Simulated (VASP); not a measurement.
# Na4IN (F-43m) in VASP: further runs

Runs on Na4IN. Level: PBE. Tasks: relaxation of cell and atoms.

Program: VASP 6.6.1. These are calculated values, not measurements. Logs are shortened: lines on timing, memory, paths and dates and some standing lists are left out, and cuts for length are marked.

### 1 The cell of the first run

It takes space group F-43m (No. 216, cubic). The conventional cell has a = 8.339 Å, b = 8.339 Å, c = 8.339 Å, α = 90.00°, β = 90.00°, γ = 90.00°. Within 3.9 Å of Na (site symmetry 3m) lie 6 Na at 2.95 Å and 3 N at 3.46 Å and 3 I at 3.46 Å. Within 4.5 Å of I (site symmetry -43m) lie 12 Na at 3.46 Å and 4 N at 3.61 Å. Within 4.5 Å of N (site symmetry -43m) lie 12 Na at 3.46 Å and 4 I at 3.61 Å.

The cell was generated, and may not be a known phase.

### 2 Relaxation of cell and atoms, PBE

File INCAR:

```
PREC = Accurate
ENCUT = 600
EDIFF = 1E-7
ISMEAR = 0
SIGMA = 0.15
LREAL = False
LASPH = True
NELM = 120
ALGO = Normal
ISIF = 3
LWAVE = False
LCHARG = False
GGA = PE
IBRION = 2
NSW = 36
EDIFFG = -0.08
GGA_COMPAT = False
NELMIN = 4
```

File KPOINTS:

```
regular mesh
0
Gamma
  3 3 3
```

File POSCAR:

```
Na4IN
1.0
    0.0000000000      4.1695181000      4.1695181000
    4.1695181000      0.0000000000      4.1695181000
    4.1695181000      4.1695181000      0.0000000000
Na I N
4 1 1
Direct
    0.8749836000      0.8749836000      0.8749836000
    0.8749836000      0.8749836000      0.3750492000
    0.8749836000      0.3750492000      0.8749836000
    0.3750492000      0.8749836000      0.8749836000
    0.2500000000      0.2500000000      0.2500000000
    0.5000000000      0.5000000000      0.5000000000
```

Potentials or basis: VASP PAW PBE potentials, release 64 (Na_pv, I, N).

Launch:

```sh
> cat potpaw_PBE.64/Na_pv/POTCAR potpaw_PBE.64/I/POTCAR potpaw_PBE.64/N/POTCAR > POTCAR
> mpirun -np 1 vasp_std > vasp.out
```

OUTCAR:

```text
PREC = Accurate
   ENCUT = 600
   EDIFF = 1E-7
   ISMEAR = 0
   LREAL = False
   LASPH = True
   NELM = 120
   ISIF = 3
   GGA = PE
   IBRION = 2
   NSW = 36
   EDIFFG = -0.08
   NELMIN = 4

 ion  position               nearest neighbor table
   1  0.875  0.875  0.875-
   2  0.875  0.875  0.375-
   3  0.875  0.375  0.875-
   4  0.375  0.875  0.875-
   5  0.250  0.250  0.250-
   6  0.500  0.500  0.500-

  LATTYP: Found a face centered cubic cell.
 ALAT       =     8.3390362000

  Lattice vectors:

 A1 = (   0.0000000000,   4.1695181000,   4.1695181000)
 A2 = (   4.1695181000,   0.0000000000,   4.1695181000)
 A3 = (   4.1695181000,   4.1695181000,   0.0000000000)

Analysis of symmetry for initial positions (statically):
=====================================================================
 Subroutine PRICEL returns:
 Original cell was already a primitive cell.

 Routine SETGRP: Setting up the symmetry group for a
 face centered cubic supercell.

 Subroutine GETGRP returns: Found 24 space group operations
 (whereof 24 operations were pure point group operations)
 out of a pool of 48 trial point group operations.

The static configuration has the point symmetry T_d .

Analysis of symmetry for dynamics (positions and initial velocities):
=====================================================================
 Subroutine PRICEL returns:
 Original cell was already a primitive cell.

 Routine SETGRP: Setting up the symmetry group for a
 face centered cubic supercell.

 Subroutine GETGRP returns: Found 24 space group operations
 (whereof 24 operations were pure point group operations)
 out of a pool of 48 trial point group operations.

The dynamic configuration has the point symmetry T_d .

 Subroutine INISYM returns: Found 24 space group operations
 (whereof 24 operations are pure point group operations),
 and found     1 'primitive' translations

----------------------------------------------------------------------------------------

                                     Primitive cell

  volume of cell :     144.9732

  direct lattice vectors                    reciprocal lattice vectors
     0.000000000  4.169518100  4.169518100    -0.119917935  0.119917935  0.119917935
     4.169518100  0.000000000  4.169518100     0.119917935 -0.119917935  0.119917935
     4.169518100  4.169518100  0.000000000     0.119917935  0.119917935 -0.119917935

  length of vectors
     5.896589046  5.896589046  5.896589046     0.207703956  0.207703956  0.207703956

  position of ions in fractional coordinates (direct lattice)
     0.874983600  0.874983600  0.874983600
     0.874983600  0.874983600  0.375049200
     0.874983600  0.375049200  0.874983600
     0.375049200  0.874983600  0.874983600
     0.250000000  0.250000000  0.250000000
     0.500000000  0.500000000  0.500000000

  ion indices of the primitive-cell ions
   primitive index   ion index
                 1           1
                 2           2
                 3           3
                 4           4
                 5           5
                 6           6

----------------------------------------------------------------------------------------

 KPOINTS: regular mesh

Automatic generation of k-mesh.
 Grid dimensions read from file:
 generate k-points for:    3    3    3

 Generating k-lattice:

  Cartesian coordinates                     Fractional coordinates (reciprocal lattice)
    -0.039972645  0.039972645  0.039972645     0.333333333  0.000000000  0.000000000
     0.039972645 -0.039972645  0.039972645     0.000000000  0.333333333  0.000000000
     0.039972645  0.039972645 -0.039972645     0.000000000  0.000000000  0.333333333

  Length of vectors
     0.069234652  0.069234652  0.069234652

  Shift w.r.t. Gamma in fractional coordinates (k-lattice)
     0.000000000  0.000000000  0.000000000

 Subroutine IBZKPT returns following result:
 ===========================================

 Found      4 irreducible k-points:

 Following reciprocal coordinates:
            Coordinates               Weight
  0.000000  0.000000  0.000000      1.000000
  0.333333  0.000000  0.000000      8.000000
  0.333333  0.333333  0.000000      6.000000
 -0.333333  0.333333  0.000000     12.000000
   k-points           NKPTS =      4   k-points in BZ     NKDIM =      4   number of bands    NBANDS=     24
   number of dos      NEDOS =    301   number of ions     NIONS =      6
   total plane-waves  NPLWV = 110592
   dimension x,y,z NGX =    48 NGY =   48 NGZ =   48
   dimension x,y,z NGXF=    96 NGYF=   96 NGZF=   96
   ions per type =               4   1   1
   NGX,Y,Z   is equivalent  to a cutoff of  13.53, 13.53, 13.53 a.u.
   NGXF,Y,Z  is equivalent  to a cutoff of  27.07, 27.07, 27.07 a.u.
 SYSTEM =  unknown system
   PREC   = accura    normal or accurate (medium, high low for compatibility)
   ISTART =      0    job   : 0-new  1-cont  2-samecut
   ICHARG =      2    charge: 1-file 2-atom 10-const
   ISPIN  =      1    spin polarized calculation?
   LNONCOLLINEAR =      F non collinear calculations
   LSORBIT =      F    spin-orbit coupling
   LASPH  =      T    aspherical Exc in radial PAW
   ENCUT  =  600.0 eV  44.10 Ry    6.64 a.u.  11.78 11.78 11.78*2*pi/ulx,y,z
   NELM   =    120;   NELMIN=  4; NELMDL= -5     # of ELM steps
   EDIFF  = 0.1E-06   stopping-criterion for ELM
   LREAL  =      F    real-space projection
   EDIFFG = -.8E-01   stopping-criterion for IOM
   NSW    =     36    number of steps for IOM
   IBRION =      2    ionic relax: 0-MD 1-quasi-New 2-CG
   NFREE  =      1    steps in history (QN), initial steepest desc. (CG)
   ISIF   =      3    stress and relaxation
   ISYM   =      2    0-nonsym 1-usesym 2-fastsym
   POTIM  = 0.5000    time-step for ionic-motion
   TEBEG  =    0.0;   TEEND  =   0.0 temperature during run
   PSTRESS=    0.0 pullay stress
   NELECT =      40.0000    total number of electrons
   NUPDOWN=      -1.0000    fix difference up-down
   EMIN   =  10.00;   EMAX   =-10.00  energy-range for DOS
   EFERMI =   0.00;   METHOD = LEGACY
   ISMEAR =     0;   SIGMA  =   0.15  broadening in eV -4-tet -1-fermi 0-gaus
   EFERMI_NEDOS =   21; number of points for ismear=-14 and -15
   IALGO  =     38    algorithm
   IMIX   =      4    mixing-type and parameters
     AMIX     =   0.40;   BMIX     =  1.00
     AMIX_MAG =   1.60;   BMIX_MAG =  1.00
  volume/ion in A,a.u.               =      24.16       163.05
  Fermi-wavevector in a.u.,A,eV,Ry     =   1.065775  2.014023 15.454543  1.135877
  Thomas-Fermi vector in A             =   2.201338
   LORBIT       =      0    0 simple, 1 ext, 2 COOP (PROOUT), +10 PAW based schemes
   GGA     = PE    functional components
   LHFCALC =     F    Hartree Fock is set to
   AEXX    =    0.0000 exact exchange contribution
   IVDW    =     0    specifies the selected vdW correction
   LEPSILON=     F    determine dielectric tensor
   LRPA    =     F    only Hartree local field effects (RPA)
 conjugate gradient relaxation of ions
 non-spin polarized calculation
 Gauss-broadening in eV      SIGMA  =   0.15
  energy-cutoff  :      600.00
  volume of cell :      144.97
 maximum number of plane-waves:      4909
   NGX = 23   NGY = 23   NGZ = 23

--------------------------------------- Ionic step        1  -------------------------------------------

 number of electron      40.0000024 magnetization

 Free energy of the ion-electron system (eV)
  ---------------------------------------------------
  ext. energy  EPLUGINS =         0.00000000
  ---------------------------------------------------
  free energy    TOTEN  =       -11.25058398 eV

  energy without entropy =      -11.21385877  energy(sigma->0) =      -11.23222137

------------------------ aborting loop because EDIFF is reached ----------------------------------------

  FORCE on cell =-STRESS in cart. coord.  units (eV):
  Direction    XX          YY          ZZ          XY          YZ          ZX
  --------------------------------------------------------------------------------------
  -------------------------------------------------------------------------------------
  Total        0.5721481      0.5721481      0.5721481      0.0000000     -0.0000000      0.0000000
  in kB        6.3231208      6.3231208      6.3231208      0.0000000     -0.0000000      0.0000000
  external PRESSURE =       6.3231208 kB  Pullay stress =       0.0000000 kB

 VOLUME and BASIS-vectors are now :
 -----------------------------------------------------------------------------
  energy-cutoff  :      600.00
  volume of cell :      144.97
      direct lattice vectors                 reciprocal lattice vectors
     0.000000000  4.169518100  4.169518100    -0.119917935  0.119917935  0.119917935
     4.169518100  0.000000000  4.169518100     0.119917935 -0.119917935  0.119917935
     4.169518100  4.169518100  0.000000000     0.119917935  0.119917935 -0.119917935
[... 41 lines left out ...]
 POSITION                                       TOTAL-FORCE (eV/Angst)
 -----------------------------------------------------------------------------------
      7.32365      7.32365      7.32365        -0.079216     -0.079216     -0.079216
      5.24245      5.24245      7.32365         0.079216      0.079216     -0.079216
      5.24245      7.32365      5.24245         0.079216     -0.079216      0.079216
      7.32365      5.24245      5.24245        -0.079216      0.079216      0.079216
      2.09435      2.09435      2.09435        -0.000000     -0.000000     -0.000000
      4.18870      4.18870      4.18870         0.000000      0.000000     -0.000000
 -----------------------------------------------------------------------------------
    total drift:                               -0.000000     -0.000000     -0.000000

  FREE ENERGIE OF THE ION-ELECTRON SYSTEM (eV)
  ---------------------------------------------------
  free  energy   TOTEN  =       -11.2653665252 eV

  energy  without entropy=      -11.2271349751  energy(sigma->0) =      -11.24625075

--------------------------------------- Ionic step        3  -------------------------------------------

 number of electron      39.9999996 magnetization

 Free energy of the ion-electron system (eV)
  ---------------------------------------------------
  ext. energy  EPLUGINS =         0.00000000
  ---------------------------------------------------
  free energy    TOTEN  =       -11.27602418 eV

  energy without entropy =      -11.23535984  energy(sigma->0) =      -11.25569201

 E-fermi :   2.2997     XC(G=0):  -7.9648

 val. band max:        2.1659692719   @ k =   0.3333   0.3333   0.0000
 cond. band min:       2.4297142856   @ k =   0.3333   0.0000   0.0000
 fundamental gap:      0.2637450137
 Fermi energy:         2.2996755965

 k-point     1 :       0.0000    0.0000    0.0000
  band No.  band energies     occupation
      1     -23.4282      2.00000
      2     -23.2424      2.00000
      3     -23.2424      2.00000
      4     -23.2424      2.00000
      5     -23.1467      2.00000
      6     -23.1467      2.00000
[... 16 lines left out ...]
     23       5.8089      0.00000
     24       5.8089      0.00000
[... 101 lines left out ...]
 POSITION                                       TOTAL-FORCE (eV/Angst)
 -----------------------------------------------------------------------------------
      7.36968      7.36968      7.36968         0.006336      0.006336      0.006336
      5.29423      5.29423      7.36968        -0.006336     -0.006336      0.006336
      5.29423      7.36968      5.29423        -0.006336      0.006336     -0.006336
      7.36968      5.29423      5.29423         0.006336     -0.006336     -0.006336
      2.11065      2.11065      2.11065        -0.000000     -0.000000     -0.000000
      4.22130      4.22130      4.22130        -0.000000     -0.000000     -0.000000
 -----------------------------------------------------------------------------------
    total drift:                                0.000001      0.000001      0.000001

  FREE ENERGIE OF THE ION-ELECTRON SYSTEM (eV)
  ---------------------------------------------------
  free  energy   TOTEN  =       -11.2760241809 eV

  energy  without entropy=      -11.2353598362  energy(sigma->0) =      -11.25569201

 reached required accuracy - stopping structural energy minimisation
```

It took 2.5 min on 1 thread of Intel Xeon 8481C, shared host; peak memory 0.34 GiB.

Results:

```
Free energy                           : -11.2760 eV
Relaxed volume                        : 25.07 Å³/atom
Relaxed cell                          : a = 5.970 Å, b = 5.970 Å, c = 5.970 Å, α = 60.00°, β = 60.00°, γ = 60.00°
Space group after relaxing (to 0.1 Å) : F-43m (No. 216)
Energy gained by relaxing             : 4.2 meV/atom
Ionic steps                           : 3
Pressure after relaxing               : 0.1 GPa
Largest force after relaxing          : 0.011 eV/Å
Band gap on the k mesh                : zero (bands 20 and 21 overlap by 0.31 eV)
```

Forces on the atoms (eV/Å):
```
Na   0.006  0.006  0.006
Na  -0.006 -0.006  0.006
Na  -0.006  0.006 -0.006
Na   0.006 -0.006 -0.006
I    0.000  0.000  0.000
N    0.000  0.000  0.000
```

The path:
```csv
step,energy change (eV),largest force (eV/Å),pressure (GPa),volume (Å³)
1,0.0000,0.2301,0.63,144.97
2,-0.0148,0.1372,0.42,146.98
3,-0.0254,0.0110,0.13,150.44
```

Final structure:
```cif
data_structure
_symmetry_space_group_name_H-M 'P 1'
_symmetry_Int_Tables_number 1
_cell_length_a 5.9698
_cell_length_b 5.9698
_cell_length_c 5.9698
_cell_angle_alpha 60.000
_cell_angle_beta 60.000
_cell_angle_gamma 60.000
_cell_volume 150.44
loop_
_atom_site_label
_atom_site_type_symbol
_atom_site_fract_x
_atom_site_fract_y
_atom_site_fract_z
_atom_site_occupancy
Na1 Na 0.87292 0.87292 0.87292 1
Na2 Na 0.87292 0.87292 0.38126 1
Na3 Na 0.87292 0.38126 0.87292 1
Na4 Na 0.38126 0.87292 0.87292 1
I1 I 0.25000 0.25000 0.25000 1
N1 N 0.50000 0.50000 0.50000 1
```

Levels at points of the mesh, in eV from the Fermi level:
```tsv
k point	band 18	band 19	band 20	band 21	band 22	band 23
(0.00, 0.00, 0.00)	-1.89	-0.44	-0.44	-0.44	1.89	3.51
```

Caveat: the k points lie up to 0.43 Å⁻¹ apart in the final cell; semilocal functionals underestimate gaps, and a narrow one can read as zero; spin-orbit coupling is left out, which moves the levels of the heavy elements.

### 3 Relaxation of cell and atoms, PBE

This run uses another cell than the first one, of 20.80 Å³/atom.

File INCAR:

```
PREC = Accurate
ENCUT = 600
EDIFF = 1E-7
ISMEAR = 0
SIGMA = 0.15
LREAL = F
LASPH = T
NELM = 120
ALGO = Normal
ISIF = 3
LWAVE = F
LCHARG = F
GGA = PE
IBRION = 2
NSW = 36
EDIFFG = -0.08
GGA_COMPAT = F
NELMIN = 4
```

KPOINTS is that of step 2.

File POSCAR:

```
Na4IN
1.0
    0.0000000000      3.9665183600      3.9665183600
    3.9665183600      0.0000000000      3.9665183600
    3.9665183600      3.9665183600      0.0000000000
Na I N
4 1 1
Direct
    0.3748467000      0.3748467000      0.8754599100
    0.3748467000      0.8754599100      0.3748467000
    0.3748467000      0.3748467000      0.3748467000
    0.8754599100      0.3748467000      0.3748467000
    0.7500000000      0.7500000000      0.7500000000
    0.0000000000      0.0000000000      0.0000000000
```

Potentials or basis: VASP PAW PBE potentials, release 64 (Na_pv, I, N).

Launch:

```sh
> cat potpaw_PBE.64/Na_pv/POTCAR potpaw_PBE.64/I/POTCAR potpaw_PBE.64/N/POTCAR > POTCAR
> mpirun -np 1 vasp_std > vasp.out
```

It took 2.1 min on 1 thread of Intel Xeon 8481C, shared host; peak memory 0.34 GiB.

The run converged. Its results:

* Free energy: -11.2682 eV
* Relaxed volume: 24.57 Å³/atom
* Relaxed cell: a = 5.930 Å, b = 5.930 Å, c = 5.930 Å, α = 60.00°, β = 60.00°, γ = 60.00°
* Space group after relaxing (to 0.1 Å): F-43m (No. 216)
* Energy gained by relaxing: 44.6 meV/atom
* Ionic steps: 3
* Pressure after relaxing: 0.4 GPa
* Largest force after relaxing: 0.024 eV/Å
* Band gap on the k mesh: zero (bands 20 and 21 overlap by 0.32 eV)

Forces on the atoms (eV/Å):
```
Na  -0.014 -0.014  0.014
Na  -0.014  0.014 -0.014
Na   0.014  0.014  0.014
Na   0.014 -0.014 -0.014
I    0.000  0.000  0.000
N    0.000  0.000  0.000
```

The path:
```csv
step,energy change (eV),largest force (eV/Å),pressure (GPa),volume (Å³)
1,0.0000,0.2346,3.68,124.81
2,-0.1637,0.1167,2.07,133.64
3,-0.2678,0.0239,0.40,147.45
```

Final structure:
```cif
data_structure
_symmetry_space_group_name_H-M 'P 1'
_symmetry_Int_Tables_number 1
_cell_length_a 5.9300
_cell_length_b 5.9300
_cell_length_c 5.9300
_cell_angle_alpha 60.000
_cell_angle_beta 60.000
_cell_angle_gamma 60.000
_cell_volume 147.45
loop_
_atom_site_label
_atom_site_type_symbol
_atom_site_fract_x
_atom_site_fract_y
_atom_site_fract_z
_atom_site_occupancy
Na1 Na 0.37283 0.37283 0.88151 1
Na2 Na 0.37283 0.88151 0.37283 1
Na3 Na 0.37283 0.37283 0.37283 1
Na4 Na 0.88151 0.37283 0.37283 1
I1 I 0.75000 0.75000 0.75000 1
N1 N 0.00000 0.00000 0.00000 1
```

Levels at points of the mesh, in eV from the Fermi level:
```
           k point  band 16  band 17  band 18  band 19  band 20  band 21  band 22  band 23  band 24
(0.00, 0.00, 0.00)    -3.40    -3.40    -1.89    -0.46    -0.46    -0.46     1.93     3.54     3.54
```

Caveat: the k points lie up to 0.43 Å⁻¹ apart in the final cell; the volume moved by over 15 % at a fixed basis, so the end points are rough; semilocal functionals underestimate gaps, and a narrow one can read as zero; spin-orbit coupling is left out, which moves the levels of the heavy elements.

(Continued in part 2 of 2.)

The gap in the log of VASP goes by the Fermi energy; the results here count the filled bands.